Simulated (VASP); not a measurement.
# Si20H8Cl3 in VASP: notebook

The runs below take Si20H8Cl3 through single point, with PBE+D3(BJ).

All numbers are computed with VASP 6.6.1; they aren't measurements. Logs are shortened: lines on timing, memory, paths and dates and some standing lists are left out, and cuts for length are marked.

## 1. The cell of the first run

The cell holds a slab with vacuum, 31 atoms: a = 7.679 Å, b = 7.679 Å, c = 20.220 Å, α = 90.00°, β = 90.00°, γ = 90.00°.

## 2. Single point, PBE+D3(BJ)

File INCAR:

```
PREC = Accurate ; ENCUT = 400
EDIFF = 1E-6 ; ISMEAR = -1
SIGMA = 0.02 ; LREAL = Auto
LASPH = True ; NELM = 120
ALGO = Normal ; ISIF = 2
LWAVE = False ; LCHARG = False
GGA = PE ; IVDW = 12
NBANDS = 76 ; GGA_COMPAT = False
NELMDL = -8
```

File KPOINTS:

```
regular mesh
0
Gamma
  1 1 1
```

File POSCAR:

```
Si20H8Cl3
1.0
    7.6791800000      0.0000000000      0.0000000000
    0.0000000000      7.6791800000      0.0000000000
    0.0000000000      0.0000000000     20.2197350000
H Si Cl
8 20 3
Direct
    0.4093926695      0.0000000000      0.0494566323
    0.0906086327      0.0000000000      0.0494566323
    0.9093939718      0.0000000000      0.0494566323
    0.5906099349      0.0000000000      0.0494566323
    0.4093926695      0.5000013022      0.0494566323
    0.0906086327      0.5000013022      0.0494566323
    0.9093939718      0.5000013022      0.0494566323
    0.5906099349      0.5000013022      0.0494566323
    0.2500006511      0.0000000000      0.0922613476
    0.7500019533      0.0000000000      0.0922613476
    0.2500006511      0.5000013022      0.0922613476
    0.7500019533      0.5000013022      0.0922613476
    0.2829859438      0.2447657172      0.1529050702
    0.8253355176      0.2448698950      0.1504866409
    0.2671248753      0.7650426217      0.1500365855
    0.7799791124      0.7600551101      0.1612978607
    0.0599803625      0.3063999021      0.2181630966
    0.5718188661      0.2618378525      0.2109869392
    0.0362538709      0.7648863551      0.2245528935
    0.5017462802      0.7510307090      0.2211947882
   -0.0154834240      0.0463200498      0.2791282873
    0.4939980571      0.0223200915      0.2890097224
   -0.0037113338      0.5183886821      0.2979762099
    0.5161097930      0.4906383234      0.2802509528
    0.2575405186      0.1239976143      0.3281051903
    0.7525022203      0.1083188570      0.3430410933
    0.2494276733      0.4381848062      0.3484368119
    0.7645347550      0.3978940460      0.3534220404
    0.7654463107      0.0342614706      0.4385566873
    0.2490760732      0.4845829893      0.4471621413
    0.7619303103      0.4659612094      0.4431314258
```

Potentials or basis: VASP PAW PBE potentials, release 64 (H, Si, Cl).

On the command line:

```sh
cat potpaw_PBE.64/H/POTCAR potpaw_PBE.64/Si/POTCAR potpaw_PBE.64/Cl/POTCAR > POTCAR
mpirun -np 1 vasp_gam > vasp.out
```

OUTCAR:

```text
PREC = Accurate
   ENCUT = 400
   EDIFF = 1E-6
   ISMEAR = -1
   LREAL = Auto
   LASPH = True
   NELM = 120
   ISIF = 2
   GGA = PE
   IVDW = 12
   NELMDL = -8
 IVDW          = 12

 ion  position               nearest neighbor table
   1  0.409  0.000  0.049-   9 1.50
   2  0.091  0.000  0.049-   9 1.50
   3  0.909  0.000  0.049-  10 1.50
   4  0.591  0.000  0.049-  10 1.50
   5  0.409  0.500  0.049-  11 1.50
   6  0.091  0.500  0.049-  11 1.50
   7  0.909  0.500  0.049-  12 1.50
   8  0.591  0.500  0.049-  12 1.50
   9  0.250  0.000  0.092-   1 1.50   2 1.50  15 2.15  13 2.26
  10  0.750  0.000  0.092-   4 1.50   3 1.50  14 2.29  16 2.32
  11  0.250  0.500  0.092-   5 1.50   6 1.50  13 2.33  15 2.35
  12  0.750  0.500  0.092-   8 1.50   7 1.50  14 2.36  16 2.45
  13  0.283  0.245  0.153-  17 2.21   9 2.26  11 2.33  18 2.51
  14  0.825  0.245  0.150-  10 2.29  18 2.30  17 2.31  12 2.36
  15  0.267  0.765  0.150-   9 2.15  20 2.31  19 2.33  11 2.35
  16  0.780  0.760  0.161-  10 2.32  19 2.35  12 2.45  20 2.46
  17  0.060  0.306  0.218-  13 2.21  14 2.31  23 2.34  21 2.42  25 3.03
  18  0.572  0.262  0.211-  24 2.29  14 2.30  22 2.50  13 2.51
  19  0.036  0.765  0.225-  15 2.33  16 2.35  23 2.43  21 2.46
  20  0.502  0.751  0.221-  15 2.31  24 2.33  16 2.46  22 2.49
  21  0.985  0.046  0.279-  26 2.25  25 2.39  17 2.42  19 2.46
  22  0.494  0.022  0.289-  25 2.13  26 2.36  20 2.49  18 2.50
  23  0.996  0.518  0.298-  27 2.28  28 2.30  17 2.34  19 2.43
  24  0.516  0.491  0.280-  18 2.29  20 2.33  27 2.50  28 2.52
  25  0.258  0.124  0.328-  22 2.13  21 2.39  27 2.45  17 3.03
  26  0.753  0.108  0.343-  29 2.02  28 2.24  21 2.25  22 2.36
  27  0.249  0.438  0.348-  30 2.03  23 2.28  25 2.45  24 2.50
  28  0.765  0.398  0.353-  31 1.89  26 2.24  23 2.30  24 2.52
  29  0.765  0.034  0.439-  26 2.02
  30  0.249  0.485  0.447-  27 2.03
  31  0.762  0.466  0.443-  28 1.89

  LATTYP: Found a simple tetragonal cell.
 ALAT       =     7.6791800000
 C/A-ratio  =     2.6330591287

  Lattice vectors:

 A1 = (   7.6791800000,   0.0000000000,   0.0000000000)
 A2 = (   0.0000000000,   7.6791800000,   0.0000000000)
 A3 = (   0.0000000000,   0.0000000000,  20.2197350000)

Analysis of symmetry for initial positions (statically):
=====================================================================
 Subroutine PRICEL returns:
 Original cell was already a primitive cell.
[... 157 lines left out ...]
   LREAL  =      T    real-space projection
   EDIFFG = 0.1E-04   stopping-criterion for IOM
   NSW    =      0    number of steps for IOM
   IBRION =     -1    ionic relax: 0-MD 1-quasi-New 2-CG
   NFREE  =      0    steps in history (QN), initial steepest desc. (CG)
   ISIF   =      2    stress and relaxation
   ISYM   =      2    0-nonsym 1-usesym 2-fastsym
   POTIM  = 0.5000    time-step for ionic-motion
   TEBEG  =    0.0;   TEEND  =   0.0 temperature during run
   PSTRESS=    0.0 pullay stress
   NELECT =     109.0000    total number of electrons
   NUPDOWN=      -1.0000    fix difference up-down
   EMIN   =  10.00;   EMAX   =-10.00  energy-range for DOS
   EFERMI =   0.00;   METHOD = LEGACY
   ISMEAR =    -1;   SIGMA  =   0.02  broadening in eV -4-tet -1-fermi 0-gaus
   EFERMI_NEDOS =   21; number of points for ismear=-14 and -15
   IALGO  =     38    algorithm
   IMIX   =      4    mixing-type and parameters
     AMIX     =   0.40;   BMIX     =  1.00
     AMIX_MAG =   1.60;   BMIX_MAG =  1.00
  volume/ion in A,a.u.               =      38.46       259.56
  Fermi-wavevector in a.u.,A,eV,Ry     =   0.737477  1.393630  7.399837  0.543873
  Thomas-Fermi vector in A             =   1.831168
   LORBIT       =      0    0 simple, 1 ext, 2 COOP (PROOUT), +10 PAW based schemes
   GGA     = PE    functional components
   LHFCALC =     F    Hartree Fock is set to
   AEXX    =    0.0000 exact exchange contribution
   IVDW    =    12    specifies the selected vdW correction
   LEPSILON=     F    determine dielectric tensor
   LRPA    =     F    only Hartree local field effects (RPA)
 non-spin polarized calculation
  energy-cutoff  :      400.00
  volume of cell :     1192.35
 maximum number of plane-waves:     10841
 NGX is ok and might be reduce to    50
   NGX = 25   NGY = 25   NGZ = 65

 number of electron     108.9999993 magnetization

 Free energy of the ion-electron system (eV)
  ---------------------------------------------------
  ext. energy  EPLUGINS =         0.00000000
  ---------------------------------------------------
  free energy    TOTEN  =      -130.82831210 eV

  energy without entropy =     -130.80058615  energy(sigma->0) =     -130.81444913

 E-fermi :  -0.1663     XC(G=0):  -4.5340

 val. band max:       -0.9896086838   @ k =   0.0000   0.0000   0.0000
 cond. band min:      -0.1663020394   @ k =   0.0000   0.0000   0.0000
 fundamental gap:      0.8233066444
 Fermi energy:        -0.1663020468

 k-point     1 :       0.0000    0.0000    0.0000
  band No.  band energies     occupation
      1     -17.6905      2.00000
      2     -16.8563      2.00000
      3     -16.8420      2.00000
      4     -12.4144      2.00000
      5     -11.3627      2.00000
      6     -10.6415      2.00000
[... 58 lines left out ...]
     65       1.7085      0.00000
     66       1.9864      0.00000
 [bands above 66 left out]

------------------------ aborting loop because EDIFF is reached ----------------------------------------

 Edisp (eV)   -5.56434

 E8    (eV) :    -2.2908

  FORCE on cell =-STRESS in cart. coord.  units (eV):
  Direction    XX          YY          ZZ          XY          YZ          ZX
  --------------------------------------------------------------------------------------
  -------------------------------------------------------------------------------------
  Total      32.17101    12.75545     6.19679    -1.79094     0.47698    -3.43134
  in kB      43.22849    17.13962     8.32668    -2.40651     0.64092    -4.61073
  external pressure =       22.90 kB  Pullay stress =        0.00 kB

 VOLUME and BASIS-vectors are now :
 -----------------------------------------------------------------------------
  energy-cutoff  :      400.00
  volume of cell :     1192.35
      direct lattice vectors                 reciprocal lattice vectors
     7.679180000  0.000000000  0.000000000     0.130222237  0.000000000  0.000000000
     0.000000000  7.679180000  0.000000000     0.000000000  0.130222237  0.000000000
     0.000000000  0.000000000 20.219735000     0.000000000  0.000000000  0.049456632

 POSITION                                       TOTAL-FORCE (eV/Angst)
 -----------------------------------------------------------------------------------
      3.14380      0.00000      1.00000        -0.905717     -0.006774     -0.053995
      0.69580      0.00000      1.00000         0.659762      0.013836      0.152692
      6.98340      0.00000      1.00000        -0.896373     -0.202206     -0.328887
      4.53540      0.00000      1.00000         0.806090      0.219396      0.362981
      3.14380      3.83960      1.00000        -0.858309      0.211015     -0.171033
      0.69580      3.83960      1.00000         0.685845     -0.004060      0.156795
[... 23 lines left out ...]
      1.91270      3.72120      9.04150         0.222857      0.281498      0.765829
      5.85100      3.57820      8.96000        -0.113019      1.371228      3.987885
 -----------------------------------------------------------------------------------
    total drift:                                0.000388      0.004236     -0.001457

  FREE ENERGIE OF THE ION-ELECTRON SYSTEM (eV)
  ---------------------------------------------------
  free  energy   TOTEN  =      -136.3926507666 eV

  energy  without entropy=     -136.3649248154  energy(sigma->0) =     -136.37878779
```

It took 3.2 min on 1 thread of Intel Xeon (Emerald Rapids), shared host; peak memory 0.66 GiB.

What came out:

- Free energy: -136.3927 eV
- Largest force: 4.899 eV/Å
- Band gap on the k mesh: zero (an odd number of electrons rules out a gap without spin polarisation)
- Dispersion energy per atom: -0.179 eV

Forces on the atoms (eV/Å):
```
H   -0.906 -0.007 -0.054
H    0.660  0.014  0.153
H   -0.896 -0.202 -0.329
H    0.806  0.219  0.363
H   -0.858  0.211 -0.171
H    0.686 -0.004  0.157
H   -0.850  0.191 -0.265
H    0.705 -0.093  0.231
Si  -0.080  1.423 -1.560
Si   1.097 -0.256 -0.213
Si   0.447  0.020 -0.400
Si   0.667  0.356  0.295
Si   2.282  1.042  0.484
Si  -0.928  0.985  0.206
Si  -0.128 -2.544  1.665
Si  -1.458 -1.031 -0.022
Si  -1.009 -1.347  0.742
Si  -1.820 -0.937  0.021
Si  -1.412  0.829  0.794
Si   1.737  0.798  0.676
Si   2.188 -0.641 -0.586
Si   1.971 -0.999 -1.508
Si   0.739  0.835 -0.903
Si  -0.351  0.401  1.278
Si  -2.711  1.119  0.280
Si  -1.163 -1.353 -0.938
Si   1.344 -1.031 -1.706
Si  -1.139  1.049 -4.648
Cl   0.272 -0.702  1.208
Cl   0.223  0.281  0.766
Cl  -0.113  1.371  3.988
```

Levels at points of the mesh, in eV from the Fermi level:
| k point | band 50 | band 51 | band 52 | band 53 | band 54 | band 55 | band 56 | band 57 | band 58 | band 59 |
| --- | --- | --- | --- | --- | --- | --- | --- | --- | --- | --- |
| (0.00, 0.00, 0.00) | -1.45 | -1.43 | -1.30 | -1.28 | -0.82 | 0.00 | 0.32 | 0.58 | 0.64 | 0.94 |

Caveat: the k points lie up to 0.82 Å⁻¹ apart, too coarse for converged energies and pressures of a metal; the atoms stand as in a frame of molecular dynamics; there is no dipole correction, which matters where the two faces differ; an odd number of electrons without spin polarisation forces a metal; a magnetic or distorted state may lie lower.

## 3. Single point, PBE+D3(BJ)

File INCAR:

```
SYSTEM = Si20H8Cl3
PREC = Accurate
ENCUT = 400
EDIFF = 1E-6
ISMEAR = -1
SIGMA = 0.02
LREAL = Auto
LASPH = .True.
NELM = 120
ALGO = Normal
ISIF = 2
LWAVE = .False.
LCHARG = .False.
GGA = PE
IVDW = 12
NBANDS = 76
GGA_COMPAT = .False.
NELMDL = -8
```

File KPOINTS:

```
Automatic mesh
0
Gamma
  1 1 1
  0 0 0
```

File POSCAR:

```
Si20H8Cl3
1.0
    7.6791800000      0.0000000000      0.0000000000
    0.0000000000      7.6791800000      0.0000000000
    0.0000000000      0.0000000000     20.2197350000
H Si Cl
8 20 3
Direct
    0.4093926695      0.0000000000      0.0494566323
    0.0906086327      0.0000000000      0.0494566323
    0.9093939718      0.0000000000      0.0494566323
    0.5906099349      0.0000000000      0.0494566323
    0.4093926695      0.5000013022      0.0494566323
    0.0906086327      0.5000013022      0.0494566323
    0.9093939718      0.5000013022      0.0494566323
    0.5906099349      0.5000013022      0.0494566323
    0.2500006511      0.0000000000      0.0922613476
    0.7500019533      0.0000000000      0.0922613476
    0.2500006511      0.5000013022      0.0922613476
    0.7500019533      0.5000013022      0.0922613476
    0.2632442526      0.2647418084      0.1556696960
    0.7543513761      0.2628145193      0.1577765485
    0.2522665180      0.7296091510      0.1617429704
    0.7436991970      0.7568907097      0.1579793207
    0.0133868460      0.2643902083      0.2181383683
    0.5075151253      0.2576707409      0.2162886902
   -0.0102484901      0.7571381319      0.2247853397
    0.4955477017      0.7392325743      0.2277576833
   -0.0027216448      0.0225024026      0.2875408605
    0.5224906826      0.0145067572      0.2855131385
   -0.0132956904      0.5131797926      0.2827138931
    0.4954174795      0.4936073904      0.2910226074
    0.2672420753      0.0981875669      0.3292872038
    0.7520203980      0.1049591232      0.3458156103
    0.2476175842      0.4153177813      0.3400094017
    0.7562656429      0.4034805800      0.3465475685
    0.7501191533      0.0057167562      0.4418059881
    0.2538031404      0.4595021864      0.4432352847
    0.7462645751      0.5058743251      0.4417318031
```

Potentials or basis: VASP PAW PBE potentials, release 64 (H, Si, Cl).

On the command line:

```sh
cat potpaw_PBE.64/H/POTCAR potpaw_PBE.64/Si/POTCAR potpaw_PBE.64/Cl/POTCAR > POTCAR
mpirun -np 1 vasp_gam > vasp.out
```

OUTCAR:

```text
SYSTEM = Si20H8Cl3
   PREC = Accurate
   ENCUT = 400
   EDIFF = 1E-6
   ISMEAR = -1
   LREAL = Auto
   LASPH = .True.
   NELM = 120
   ISIF = 2
   GGA = PE
   IVDW = 12
   NELMDL = -8
 IVDW          = 12

 ion  position               nearest neighbor table
   1  0.409  0.000  0.049-   9 1.50
   2  0.091  0.000  0.049-   9 1.50
   3  0.909  0.000  0.049-  10 1.50
   4  0.591  0.000  0.049-  10 1.50
   5  0.409  0.500  0.049-  11 1.50
   6  0.091  0.500  0.049-  11 1.50
   7  0.909  0.500  0.049-  12 1.50
   8  0.591  0.500  0.049-  12 1.50
   9  0.250  0.000  0.092-   1 1.50   2 1.50  13 2.41  15 2.51
  10  0.750  0.000  0.092-   4 1.50   3 1.50  16 2.29  14 2.41
  11  0.250  0.500  0.092-   5 1.50   6 1.50  13 2.22  15 2.25
  12  0.750  0.500  0.092-   8 1.50   7 1.50  14 2.25  16 2.38
  13  0.263  0.265  0.156-  11 2.22  18 2.24  17 2.30   9 2.41
  14  0.754  0.263  0.158-  18 2.23  12 2.25  17 2.33  10 2.41
[... 8 lines left out ...]
  23  0.987  0.513  0.283-  19 2.21  17 2.32  28 2.35  27 2.43
  24  0.495  0.494  0.291-  27 2.23  20 2.28  18 2.36  28 2.40
  25  0.267  0.098  0.329-  22 2.24  21 2.31  27 2.45
  26  0.752  0.105  0.346-  29 2.09  22 2.25  28 2.29  21 2.31
  27  0.248  0.415  0.340-  30 2.12  24 2.23  23 2.43  25 2.45
[... 233 lines left out ...]
      2     -16.4559      2.00000
      3     -16.2770      2.00000
      4     -12.6565      2.00000
      5     -11.4040      2.00000
      6     -10.8450      2.00000
[... 58 lines left out ...]
     65       1.6102      0.00000
     66       1.8179      0.00000
 [bands above 66 left out]

------------------------ aborting loop because EDIFF is reached ----------------------------------------

 Edisp (eV)   -5.58985

 E8    (eV) :    -2.3044

  FORCE on cell =-STRESS in cart. coord.  units (eV):
  Direction    XX          YY          ZZ          XY          YZ          ZX
  --------------------------------------------------------------------------------------
  -------------------------------------------------------------------------------------
  Total      37.59473    11.67323    -1.98867     1.42347    -4.45736    -1.41806
  in kB      50.51641    15.68544    -2.67219     1.91273    -5.98940    -1.90546
  external pressure =       21.18 kB  Pullay stress =        0.00 kB

 VOLUME and BASIS-vectors are now :
 -----------------------------------------------------------------------------
  energy-cutoff  :      400.00
  volume of cell :     1192.35
      direct lattice vectors                 reciprocal lattice vectors
     7.679180000  0.000000000  0.000000000     0.130222237  0.000000000  0.000000000
     0.000000000  7.679180000  0.000000000     0.000000000  0.130222237  0.000000000
     0.000000000  0.000000000 20.219735000     0.000000000  0.000000000  0.049456632

 POSITION                                       TOTAL-FORCE (eV/Angst)
 -----------------------------------------------------------------------------------
      3.14380      0.00000      1.00000        -0.897616     -0.095962      0.098273
      0.69580      0.00000      1.00000         0.902419     -0.049028      0.170254
      6.98340      0.00000      1.00000        -0.897469     -0.107477      0.140613
      4.53540      0.00000      1.00000         0.891379      0.015902      0.093718
      3.14380      3.83960      1.00000        -0.867485      0.172387      0.049332
      0.69580      3.83960      1.00000         0.852701      0.054188      0.172578
[... 23 lines left out ...]
      1.94900      3.52860      8.96210        -0.073936     -0.016144     -0.411373
      5.73070      3.88470      8.93170         0.189785     -0.134252     -0.096359
 -----------------------------------------------------------------------------------
    total drift:                               -0.002527     -0.000774     -0.000029

  FREE ENERGIE OF THE ION-ELECTRON SYSTEM (eV)
  ---------------------------------------------------
  free  energy   TOTEN  =      -138.5813359105 eV

  energy  without entropy=     -138.5536100233  energy(sigma->0) =     -138.56747297
```

stdout:

```text
POSCAR found type information on POSCAR H SiCl
 POSCAR found :  3 types and      31 ions
 scaLAPACK will be used
 LDA part: xc-table for (Slater+PW92), standard interpolation
 POSCAR, INCAR and KPOINTS ok, starting setup
 FFT: planning ... GRIDC
 FFT: planning ... GRID_SOFT
 FFT: planning ... GRID
 WAVECAR not read
 entering main loop
```

It took 1.9 min on 1 thread of Intel Xeon 8481C, shared host; peak memory 0.66 GiB.

Results:

| Property | Result |
| --- | --- |
| Free energy | -138.5813 eV |
| Largest force | 2.387 eV/Å |
| Band gap on the k mesh | zero (an odd number of electrons rules out a gap without spin polarisation) |
| Dispersion energy per atom | -0.180 eV |

Forces on the atoms (eV/Å):
```
H   -0.898 -0.096  0.098
H    0.902 -0.049  0.170
H   -0.897 -0.107  0.141
H    0.891  0.016  0.094
H   -0.867  0.172  0.049
H    0.853  0.054  0.173
H   -0.936  0.034  0.061
H    0.893 -0.027  0.103
Si   0.170 -0.245  0.592
Si  -0.137  1.086 -0.021
Si   0.132  0.060 -1.086
Si   0.091  1.046 -0.472
Si  -0.622 -2.011 -0.122
Si   0.849 -1.424 -0.453
Si  -0.898  2.209  0.104
Si  -0.224 -0.876  0.103
Si  -0.289  0.189 -0.219
Si  -0.132  0.305  0.657
Si   0.454  1.345 -0.338
Si   0.883  1.186  0.145
Si   0.990 -0.734 -0.266
Si  -1.102 -1.115 -0.793
Si   0.682 -1.727  1.394
Si   1.478 -0.461 -0.152
Si  -1.022  0.758 -0.169
Si   0.759 -0.895  0.730
Si  -1.192 -0.362  0.441
Si  -0.904  1.715 -0.218
Cl  -0.024  0.105 -0.242
Cl  -0.074 -0.016 -0.411
Cl   0.190 -0.134 -0.096
```

Caveat: the k points lie up to 0.82 Å⁻¹ apart, too coarse for converged energies and pressures of a metal; there is no dipole correction, which matters where the two faces differ; an odd number of electrons without spin polarisation forces a metal; a magnetic or distorted state may lie lower.

The gap in the log of VASP goes by the Fermi energy; the results here count the filled bands.